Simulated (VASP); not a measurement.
# BaTiO3 (Amm2) in VASP: elastic constants with LDA

Aim: the elastic constants of BaTiO3 with LDA.

Program: VASP 6.6.1. These are calculated values, not measurements. Logs are shortened: lines on timing, memory, paths and dates and some standing lists are left out, and cuts for length are marked.

### Step 1. The cell of the first run

Symmetry: Amm2, No. 38, orthorhombic system. Conventional cell: a = 3.924 Å, b = 5.588 Å, c = 5.598 Å, α = 90.00°, β = 90.00°, γ = 90.00°. Ba (site symmetry mm2) has 12 O at 2.73 to 2.87 Å and 8 Ti at 3.37 to 3.46 Å within 3.6 Å. Ti (site symmetry mm2) has 6 O at 1.88 to 2.08 Å within 2.5 Å. Within 2.5 Å of O (site symmetry m) lie 2 Ti at 1.88 to 2.08 Å. Within 2.6 Å of O (site symmetry mm2) lie 2 Ti at 1.97 Å.

### Step 2. Elastic constants, LDA

The input, INCAR:

```
SYSTEM = BaTiO3
ALGO = Normal ; EDIFF = 1E-8
ENCUT = 600 ; GGA_COMPAT = .False.
IBRION = 6 ; ISIF = 3
ISMEAR = 0 ; KPAR = 4
LASPH = .True. ; LCHARG = .False.
LREAL = .False. ; LWAVE = .False.
NELM = 120 ; NFREE = 2
NSW = 1 ; POTIM = 0.015
PREC = Accurate ; SIGMA = 0.01
```

The input, KPOINTS:

```
k-points
0
Gamma
  8 8 8
  0 0 0
```

The input, POSCAR:

```
BaTiO3
1.0
    3.9240863790      0.0000000000      0.0000000000
    0.0000000000      2.7941555973      2.7991755760
    0.0000000000     -2.7941555973      2.7991755760
Ba Ti O
1 1 3
Direct
    0.0000000000      0.0017090979      0.0017090979
    0.5000000000      0.5117403443      0.5117403443
    0.5000000000      0.9854802635      0.4910524390
    0.5000000000      0.4910524390      0.9854802635
    0.0000000000      0.4899178551      0.4899178551
```

Potentials or basis: VASP PAW LDA potentials, release 64 (Ba_sv, Ti_sv, O).

Run with:

```
$ cat potpaw_LDA.64/Ba_sv/POTCAR potpaw_LDA.64/Ti_sv/POTCAR potpaw_LDA.64/O/POTCAR > POTCAR
$ mpirun -np 4 vasp_std > vasp.out
```

OUTCAR:

```text
SYSTEM = BaTiO3
   EDIFF = 1E-8
   ENCUT = 600
   IBRION = 6
   ISIF = 3
   ISMEAR = 0
   LASPH = .True.
   LREAL = .False.
   NELM = 120
   NFREE = 2
   NSW = 1
   POTIM = 0.015
   PREC = Accurate

 ion  position               nearest neighbor table
   1  0.000  0.002  0.002-   5 2.73   4 2.76   3 2.76   3 2.76   4 2.76   5 2.79   5 2.79   4 2.82
                             3 2.82   3 2.82   4 2.82   5 2.87   2 3.37   2 3.37   2 3.41   2 3.41
   2  0.500  0.512  0.512-   3 1.88   4 1.88   5 1.97   5 1.97   3 2.08   4 2.08   1 3.37   1 3.37
                             1 3.41   1 3.41   1 3.41   1 3.41   1 3.46   1 3.46
   3  0.500  0.985  0.491-   2 1.88   2 2.08   1 2.76   1 2.76   1 2.82   1 2.82
   4  0.500  0.491  0.985-   2 1.88   2 2.08   1 2.76   1 2.76   1 2.82   1 2.82
   5  0.000  0.490  0.490-   2 1.97   2 1.97   1 2.73   1 2.79   1 2.79   1 2.87

  LATTYP: Found a base centered orthorhombic cell.
 ALAT       =     5.5883111946
 B/A-ratio  =     1.0017965996
 C/A-ratio  =     0.7021953936

  Lattice vectors:

 A1 = (   0.0000000000,   2.7941555973,  -2.7991755760)
 A2 = (   0.0000000000,   2.7941555973,   2.7991755760)
 A3 = (   3.9240863790,   0.0000000000,   0.0000000000)

Analysis of symmetry for initial positions (statically):
=====================================================================
 Subroutine PRICEL returns:
 Original cell was already a primitive cell.

 Routine SETGRP: Setting up the symmetry group for a
 base centered orthorhombic supercell.

 Subroutine GETGRP returns: Found  4 space group operations
 (whereof  4 operations were pure point group operations)
 out of a pool of  8 trial point group operations.

The static configuration has the point symmetry C_2v.

Analysis of symmetry for dynamics (positions and initial velocities):
=====================================================================
 Subroutine PRICEL returns:
 Original cell was already a primitive cell.

 Routine SETGRP: Setting up the symmetry group for a
[... 1029 lines left out ...]
  Direction    XX          YY          ZZ          XY          YZ          ZX
  --------------------------------------------------------------------------------------
  -------------------------------------------------------------------------------------
  Total        0.7922832      0.8590913      0.8808883      0.0000000      0.0000000      0.0000000
  in kB       20.6795806     22.4233557     22.9922865      0.0000000      0.0000000      0.0000000
  external PRESSURE =      22.0317409 kB  Pullay stress =       0.0000000 kB
[... 20 lines left out ...]
  FREE ENERGIE OF THE ION-ELECTRON SYSTEM (eV)
  ---------------------------------------------------
  free  energy   TOTEN  =       -44.1644428821 eV

  energy  without entropy=      -44.1644428821  energy(sigma->0) =      -44.16444288

 INTERNAL STRAIN TENSORS FROM STRAINED CELLS
 ============================================

 INTERNAL STRAIN TENSOR FOR ION    1 for displacements in x,y,z  (eV/Angst):
          X           Y           Z          XY          YZ          ZX
  --------------------------------------------------------------------------------
  x     0.00000     0.00000     0.00000     0.00000     0.00000     0.36668
  y    -0.00000     0.00000     0.00000    -0.00000     0.67228     0.00000
  z     0.40099     0.63017     1.54589    -0.00009    -0.00006     0.00008

 INTERNAL STRAIN TENSORS FROM DISPLACED ATOMS
 ============================================

 INTERNAL STRAIN TENSOR FOR ION    1 for displacements in x,y,z  (eV/Angst):
          X           Y           Z          XY          YZ          ZX
  --------------------------------------------------------------------------------
  x     0.00000     0.00000     0.00000     0.00000     0.00000     0.36786
  y     0.00000     0.00000     0.00000     0.00000     0.63019     0.00000
  z     0.39200     0.62482     1.49571     0.00000     0.00000     0.00000

 INTERNAL STRAIN TENSOR FOR ION    5 for displacements in x,y,z  (eV/Angst):
          X           Y           Z          XY          YZ          ZX
  --------------------------------------------------------------------------------
  x     0.00000     0.00000     0.00000     0.00000     0.00000     0.84635
  y     0.00000     0.00000     0.00000     0.00000     0.72935     0.00000
  z     3.17302     0.56926    -1.84846     0.00000     0.00000     0.00000

 Eigenvectors and eigenvalues of the dynamical matrix
 ----------------------------------------------------

   1 f  =   15.572280 THz    97.843523 2PiTHz  519.435358 cm-1    64.401748 meV
             X         Y         Z           dx          dy          dz
      0.000000  0.000000  0.009568     0.000000    0.000000   -0.000666
      1.962043  0.000000  2.864902    -0.000000   -0.000000    0.023236
      1.962043  1.381508  4.133074     0.000000   -0.613542   -0.214935
      1.962043 -1.381508  4.133074     0.000000    0.613542   -0.214935
      0.000000  0.000000  2.742732    -0.000000    0.000000    0.392682
[... 105 lines left out ...]
  15 f/i=    0.036433 THz     0.228917 2PiTHz    1.215286 cm-1     0.150676 meV
             X         Y         Z           dx          dy          dz
      0.000000  0.000000  0.009568    -0.766696    0.000000   -0.000000
      1.962043  0.000000  2.864902    -0.440603    0.000000   -0.000000
      1.962043  1.381508  4.133074    -0.268609    0.000000   -0.000000
      1.962043 -1.381508  4.133074    -0.268609    0.000000   -0.000000
      0.000000  0.000000  2.742732    -0.271559    0.000000   -0.000000

--------------------------------------------------------------------------------------------------------

 ELASTIC MODULI CONTR FROM IONIC RELAXATION (kBar)
 Direction    XX          YY          ZZ          XY          YZ          ZX
 --------------------------------------------------------------------------------
 XX         -63.8348    -56.0533    -48.5695     -0.0000     -0.0000      0.0000
 YY         -56.0533   -616.9448   -668.9819     -0.0000      0.0000      0.0000
 ZZ         -48.5695   -668.9819   -784.1618     -0.0000     -0.0000      0.0000
 XY          -0.0000     -0.0000     -0.0000     -0.0162      0.0000     -0.0000
 YZ          -0.0000      0.0000     -0.0000      0.0000   -698.7888     -0.0000
 ZX           0.0000      0.0000      0.0000     -0.0000     -0.0000    -89.0041
 --------------------------------------------------------------------------------

 TOTAL ELASTIC MODULI (kBar)
 Direction    XX          YY          ZZ          XY          YZ          ZX
 --------------------------------------------------------------------------------
 XX        3480.5062   1155.0259   1152.3326     -0.0000     -0.0000      0.0000
 YY        1155.0259   3124.2167    398.7772     -0.0000      0.0000      0.0000
 ZZ        1152.3326    398.7772   2798.1519     -0.0000     -0.0000      0.0000
 XY          -0.0000     -0.0000     -0.0000   1330.9582      0.0000     -0.0000
 YZ          -0.0000      0.0000     -0.0000      0.0000    472.0604     -0.0000
 ZX           0.0000      0.0000      0.0000     -0.0000     -0.0000   1226.6977
 --------------------------------------------------------------------------------
```

It took 10 min on 4 MPI ranks of Intel Xeon 6975P-C (Granite Rapids), shared host; peak memory 0.81 GiB.

What came out:

* Voigt bulk modulus: 167 GPa
* Highest phonon frequency at Γ, LO-TO splitting left out: 519 cm⁻¹

Phonon frequencies in cm⁻¹ (negative: imaginary):
```
              q point                                            frequencies
(0.000, 0.000, 0.000)  -1 0 0 66 187 189 190 217 251 294 299 306 488 493 519
```

Elastic tensor in Voigt notation (GPa, in the Cartesian axes of the cell as first typed):
```
350 118 117   0   0   0
118 315  42   0   0   0
117  42 282   0   0   0
  0   0   0  47   0   0
  0   0   0   0 123   0
  0   0   0   0   0 133
```

Clamped-ion elastic tensor (GPa):
```
357 123 122   0   0   0
123 376 109   0   0   0
122 109 360   0   0   0
  0   0   0 117   0   0
  0   0   0   0 132   0
  0   0   0   0   0 133
```

Note on the elastic constants: the cell is under a pressure of 2.2 GPa, the mean of the first three numbers on the first "in kB" line of OUTCAR. That line isn't among those quoted here. By convention, VASP's IBRION = 6 tables give the curvature of the energy in logarithmic strain, while the moduli and stability follow from the slopes of stress against strain. In a stressed cell the two differ by the pressure in the nine constants of the upper-left block (C11, C12, …, C33). So 2.2 GPa was added to those nine, and the others, such as C44, are unchanged. That makes C11 350 GPa in place of 348, and the Voigt bulk modulus 167 GPa in place of 165. The table in the OUTCAR excerpt is as VASP printed it.

Caveat: the cell is under stress, which shifts elastic constants; spin-orbit coupling is left out, which moves the levels of the heavy elements.
